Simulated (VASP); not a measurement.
# Te (P6/mmm) in VASP: a series of runs

Runs on Te. Level: revPBE. Tasks: single point.

All numbers are computed with VASP 6.6.1; they aren't measurements. Logs are shortened: lines on timing, memory, paths and dates and some standing lists are left out, and cuts for length are marked.

## 1. The cell of the first run

The structure is hexagonal, space group P6/mmm (No. 191). The conventional cell has a = 5.511 Å, b = 5.511 Å, c = 3.240 Å, α = 90.00°, β = 90.00°, γ = 120.00°. Te (site symmetry 6/mmm) has 14 Te at 3.24 to 3.57 Å within 4.3 Å. Te (site symmetry -6m2) has 11 Te at 3.18 to 3.57 Å within 4.2 Å.

This isn't the form of Te at room conditions, which is trigonal, of chains.

## 2. Single point, revPBE (28.41 Å³/atom)

The input, INCAR:

```
PREC     = Accurate       # precision mode
ENCUT    = 500            # plane-wave cutoff, eV
EDIFF    = 1E-6           # SCF threshold, eV
ISMEAR   = -1             # smearing method
SIGMA    = 0.1            # smearing width, eV
LREAL    = F              # projectors in reciprocal space
LASPH    = T              # aspherical terms in the spheres
NELM     = 120            # most SCF steps
ALGO     = Normal         # electronic algorithm
ISIF     = 2              # what is computed and relaxed
LWAVE    = F              # write WAVECAR
LCHARG   = F              # write CHGCAR
GGA      = RE             # functional
NBANDS   = 16             # bands
GGA_COMPAT= F
```

The input, KPOINTS:

```
Automatic mesh
0
Gamma
  8 8 11
```

The input, POSCAR:

```
Te
1.0
    5.5111357745      0.0000000000      0.0000000000
   -2.7555678873      4.7727835844      0.0000000000
    0.0000000000      0.0000000000      3.2404572417
Te
3
Direct
    0.0000000000      0.0000000000      0.0000000000
    0.3333333333      0.6666666667      0.5000000000
    0.6666666667      0.3333333333      0.5000000000
```

Potentials or basis: VASP PAW PBE potentials, release 64 (Te).

The run is started by

```console
$ cat potpaw_PBE.64/Te/POTCAR > POTCAR
$ mpirun -np 1 vasp_std > vasp.out
```

OUTCAR:

```text
PREC = Accurate
   ENCUT = 500
   EDIFF = 1E-6
   ISMEAR = -1
   LREAL = F
   LASPH = T
   NELM = 120
   ISIF = 2
   GGA = RE

 ion  position               nearest neighbor table
   1  0.000  0.000  0.000-   2 3.57   3 3.57   2 3.57   3 3.57   3 3.57   3 3.57   2 3.57   2 3.57
                             3 3.57   3 3.57   2 3.57   2 3.57
   2  0.333  0.667  0.500-   3 3.18   3 3.18   3 3.18   1 3.57   1 3.57   1 3.57   1 3.57   1 3.57
                             1 3.57
   3  0.667  0.333  0.500-   2 3.18   2 3.18   2 3.18   1 3.57   1 3.57   1 3.57   1 3.57   1 3.57
                             1 3.57

  LATTYP: Found a hexagonal cell.
 ALAT       =     5.5111357745
 C/A-ratio  =     0.5879835617

  Lattice vectors:

 A1 = (   5.5111357745,   0.0000000000,   0.0000000000)
 A2 = (  -2.7555678873,   4.7727835844,   0.0000000000)
 A3 = (   0.0000000000,   0.0000000000,   3.2404572417)

Analysis of symmetry for initial positions (statically):
=====================================================================
 Subroutine PRICEL returns:
 Original cell was already a primitive cell.

 Routine SETGRP: Setting up the symmetry group for a
 hexagonal supercell.

 Subroutine GETGRP returns: Found 24 space group operations
 (whereof 24 operations were pure point group operations)
 out of a pool of 24 trial point group operations.

The static configuration has the point symmetry D_6h.

Analysis of symmetry for dynamics (positions and initial velocities):
=====================================================================
 Subroutine PRICEL returns:
 Original cell was already a primitive cell.

 Routine SETGRP: Setting up the symmetry group for a
 hexagonal supercell.

 Subroutine GETGRP returns: Found 24 space group operations
 (whereof 24 operations were pure point group operations)
 out of a pool of 24 trial point group operations.

The dynamic configuration has the point symmetry D_6h.

 Subroutine INISYM returns: Found 24 space group operations
 (whereof 24 operations are pure point group operations),
 and found     1 'primitive' translations

----------------------------------------------------------------------------------------

                                     Primitive cell

  volume of cell :      85.2352

  direct lattice vectors                    reciprocal lattice vectors
     5.511135774  0.000000000  0.000000000     0.181450801  0.104760669  0.000000000
[... 82 lines left out ...]
   ISPIN  =      1    spin polarized calculation?
   LNONCOLLINEAR =      F non collinear calculations
   LSORBIT =      F    spin-orbit coupling
   LASPH  =      T    aspherical Exc in radial PAW
   ENCUT  =  500.0 eV  36.75 Ry    6.06 a.u.  10.05 10.05  5.91*2*pi/ulx,y,z
   NELM   =    120;   NELMIN=  2; NELMDL= -5     # of ELM steps
   EDIFF  = 0.1E-05   stopping-criterion for ELM
   LREAL  =      F    real-space projection
   EDIFFG = 0.1E-04   stopping-criterion for IOM
   NSW    =      0    number of steps for IOM
   IBRION =     -1    ionic relax: 0-MD 1-quasi-New 2-CG
   NFREE  =      0    steps in history (QN), initial steepest desc. (CG)
   ISIF   =      2    stress and relaxation
   ISYM   =      2    0-nonsym 1-usesym 2-fastsym
   POTIM  = 0.5000    time-step for ionic-motion
   TEBEG  =    0.0;   TEEND  =   0.0 temperature during run
   PSTRESS=    0.0 pullay stress
   NELECT =      18.0000    total number of electrons
   NUPDOWN=      -1.0000    fix difference up-down
   EMIN   =  10.00;   EMAX   =-10.00  energy-range for DOS
   EFERMI =   0.00;   METHOD = LEGACY
   ISMEAR =    -1;   SIGMA  =   0.10  broadening in eV -4-tet -1-fermi 0-gaus
   EFERMI_NEDOS =   21; number of points for ismear=-14 and -15
   IALGO  =     38    algorithm
   IMIX   =      4    mixing-type and parameters
     AMIX     =   0.40;   BMIX     =  1.00
     AMIX_MAG =   1.60;   BMIX_MAG =  1.00
  volume/ion in A,a.u.               =      28.41       191.73
  Fermi-wavevector in a.u.,A,eV,Ry     =   0.974898  1.842291 12.931338  0.950427
  Thomas-Fermi vector in A             =   2.105395
   LORBIT       =      0    0 simple, 1 ext, 2 COOP (PROOUT), +10 PAW based schemes
   GGA     = RE    functional components
   LHFCALC =     F    Hartree Fock is set to
   AEXX    =    0.0000 exact exchange contribution
   IVDW    =     0    specifies the selected vdW correction
   LEPSILON=     F    determine dielectric tensor
   LRPA    =     F    only Hartree local field effects (RPA)
 non-spin polarized calculation
  energy-cutoff  :      500.00
  volume of cell :       85.24
 maximum number of plane-waves:      2181
   NGX = 21   NGY = 21   NGZ = 11

 number of electron      18.0000001 magnetization

 Free energy of the ion-electron system (eV)
  ---------------------------------------------------
  ext. energy  EPLUGINS =         0.00000000
  ---------------------------------------------------
  free energy    TOTEN  =        -7.38126903 eV

  energy without entropy =       -7.30119531  energy(sigma->0) =       -7.34123217

 E-fermi :   8.0397     XC(G=0): -10.0402

 val. band max:        8.0071012305   @ k =   0.5000   0.0000   0.0000
 cond. band min:       8.0496039840   @ k =   0.2500   0.2500   0.1818
 fundamental gap:      0.0425027535
 Fermi energy:         8.0397146657

 k-point     1 :       0.0000    0.0000    0.0000
  band No.  band energies     occupation
      1      -5.9983      2.00000
      2      -2.5392      2.00000
      3      -2.5239      2.00000
      4       3.3154      2.00000
      5       3.3154      2.00000
      6       3.7755      2.00000
[... 433 lines left out ...]
      3      -2.6536      2.00000
      4       2.4496      2.00000
      5       4.4354      2.00000
      6       6.3248      2.00000
[... 8 lines left out ...]
     15      16.2288      0.00000
     16      16.5131      0.00000

 [... further k-points ...]
[... 5 lines left out ...]
  --------------------------------------------------------------------------------------
  -------------------------------------------------------------------------------------
  Total        1.3815901      1.3815901      0.2796033     -0.0000000     -0.0000000      0.0000000
  in kB       25.9699230     25.9699230      5.2557377     -0.0000000     -0.0000000      0.0000000
  external PRESSURE =      19.0651945 kB  Pullay stress =       0.0000000 kB

 VOLUME and BASIS-vectors are now :
 -----------------------------------------------------------------------------
  energy-cutoff  :      500.00
  volume of cell :       85.24
      direct lattice vectors                 reciprocal lattice vectors
     5.511135774  0.000000000  0.000000000     0.181450801  0.104760669  0.000000000
    -2.755567887  4.772783584  0.000000000     0.000000000  0.209521337  0.000000000
     0.000000000  0.000000000  3.240457242     0.000000000  0.000000000  0.308598425

 POSITION                                       TOTAL-FORCE (eV/Angst)
 -----------------------------------------------------------------------------------
      0.00000      0.00000      0.00000        -0.000000      0.000000     -0.000000
     -0.00000      3.18186      1.62023         0.000000     -0.000000     -0.000000
      2.75557      1.59093      1.62023         0.000000      0.000000      0.000000
 -----------------------------------------------------------------------------------
    total drift:                                0.000000     -0.000000      0.000000

  FREE ENERGIE OF THE ION-ELECTRON SYSTEM (eV)
  ---------------------------------------------------
  free  energy   TOTEN  =        -7.3812690337 eV

  energy  without entropy=       -7.3011953097  energy(sigma->0) =       -7.34123217
```

stdout:

```text
POSCAR found type information on POSCAR Te
 POSCAR found :  1 types and       3 ions
 scaLAPACK will be used
 -----------------------------------------------------------------------------
|                                                                             |
|                                                                             |
|     You enforced a specific xc type in the INCAR file but a different       |
|     I HOPE YOU KNOW WHAT YOU ARE DOING!                                     |
|                                                                             |
 -----------------------------------------------------------------------------

 LDA part: xc-table for (Slater+PW92), standard interpolation
 POSCAR, INCAR and KPOINTS ok, starting setup
 FFT: planning ... GRIDC
 FFT: planning ... GRID_SOFT
 FFT: planning ... GRID
 WAVECAR not read
 entering main loop
```

Run time: 42 s. Hardware: 1 thread of Intel Xeon 8481C, shared host; peak memory 0.22 GiB.

What came out:

| Property | Result |
| --- | --- |
| Free energy | -7.3813 eV |
| Pressure | 1.9 GPa |
| Band gap on the k mesh | zero (bands 9 and 10 overlap by 5.14 eV) |

Caveat: the PAW data sets were made with another functional, which shifts forces and pressure a little; spin-orbit coupling is left out, which moves the levels of the heavy elements.

## 3. Single point, revPBE (33.15 Å³/atom)

This run uses another cell than the first one, of 33.15 Å³/atom.

The input, INCAR:

```
PREC = Accurate
ENCUT = 500
EDIFF = 1E-6
ISMEAR = -1
SIGMA = 0.1
LREAL = False
LASPH = True
NELM = 120
ALGO = Normal
ISIF = 2
LWAVE = False
LCHARG = True
GGA = RE
LELF = True
LVHAR = True
NBANDS = 16
GGA_COMPAT = False
```

The input, KPOINTS:

```
regular mesh
0
Gamma
  8 8 11
```

The input, POSCAR:

```
Te
1.0
    5.8017192239      0.0000000000      0.0000000000
   -2.9008596119      5.0244362335      0.0000000000
    0.0000000000      0.0000000000      3.4113155332
Te
3
Direct
    0.0000000000      0.0000000000      0.0000000000
    0.3333333333      0.6666666667      0.5000000000
    0.6666666667      0.3333333333      0.5000000000
```

Potentials or basis: VASP PAW PBE potentials, release 64 (Te).

The run is started by

```console
$ cat potpaw_PBE.64/Te/POTCAR > POTCAR
$ mpirun -np 1 vasp_std > vasp.out
```

Run time: 92 s. Hardware: 1 thread of Intel Xeon 6975P-C (Granite Rapids), shared host; peak memory 0.24 GiB.

Results (log left out):

- Free energy: -7.2306 eV
- Pressure: -4.3 GPa
- Band gap on the k mesh: zero (bands 9 and 10 overlap by 4.00 eV)

Stress tensor (GPa, compression positive):
```
-3.72  0.00  0.00
 0.00 -3.72  0.00
 0.00  0.00 -5.48
```

Levels at points of the mesh, in eV from the Fermi level:
```
           k point  band 5  band 6  band 7  band 8  band 9  band 10  band 11  band 12  band 13  band 14
(0.00, 0.00, 0.00)   -3.85   -3.40   -3.40    0.30    2.09     2.09     2.42     2.61     5.30     8.05
(0.50, 0.00, 0.00)   -2.44   -2.07   -0.23    0.09    0.24     1.24     1.40     2.22     5.43     6.76
```

Caveat: the cell stands under tension; the PAW data sets were made with another functional, which shifts forces and pressure a little; spin-orbit coupling is left out, which moves the levels of the heavy elements.

The gap in the log of VASP goes by the Fermi energy; the results here count the filled bands.